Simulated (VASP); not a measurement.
Write the native input for VASP 6.6.1 that does the following.

```
Task                   : single point
Functional             : PBE
Potentials or basis    : VASP PAW PBE potentials, release 64 (Be, S)
Cutoff                 : 600 eV
k mesh                 : 8 × 8 × 8
Occupations            : gaussian, width 0.02 eV
Spin                   : no spin polarisation
Dipole correction      : no
Further INCAR settings : ALGO = Normal; EDIFF = 1e-06; NBANDS = 11
```

The structure of BeS lies in POSCAR:

```
BeS
1.0
    0.0000000000      2.4118807500      2.4118807500
    2.3148807500      0.0970000000      2.3148807500
    2.4118807500      2.4118807500      0.0000000000
Be S
1 1
Direct
   -0.0071424776      0.0214274327     -0.0071424776
    0.7571424776      0.7285725673      0.7571424776
```

This cell differs from its parent crystal: strained and its atoms moved.

These files were run (other wordings do the same):

INCAR

```
SYSTEM = BeS
  ALGO = Normal
  EDIFF = 1E-6
  ENCUT = 600
  GGA = PE
  GGA_COMPAT = .False.
  ISIF = 2
  ISMEAR = 0
  LASPH = .True.
  LCHARG = .True.
  LELF = .True.
  LREAL = .False.
  LVHAR = .True.
  LWAVE = .False.
  NBANDS = 11
  NELM = 120
  PREC = Accurate
  SIGMA = 0.02
```

KPOINTS

```
k-points
0
Gamma
  8 8 8
  0 0 0
```

Potentials or basis: VASP PAW PBE potentials, release 64 (Be, S).

The run is started by

```bash
$ cat potpaw_PBE.64/Be/POTCAR potpaw_PBE.64/S/POTCAR > POTCAR
$ mpirun -np 1 vasp_std > vasp.out
```

Results of the run:

| Quantity | Value |
| --- | --- |
| Pressure | 14.1 GPa |
| Largest force | 2.581 eV/Å |
| Band gap on the k mesh | 2.77 eV (least direct gap 5.03 eV) |

Caveat: the cell differs from its parent crystal (strained and its atoms moved); the cell stands under pressure; forces of over 1 eV/Å act on the atoms, so gaps and moduli don't describe the material at rest.

Wall time 48 s on 1 thread of Intel Xeon 8259CL, with other jobs on the host, peak memory 0.16 GiB.
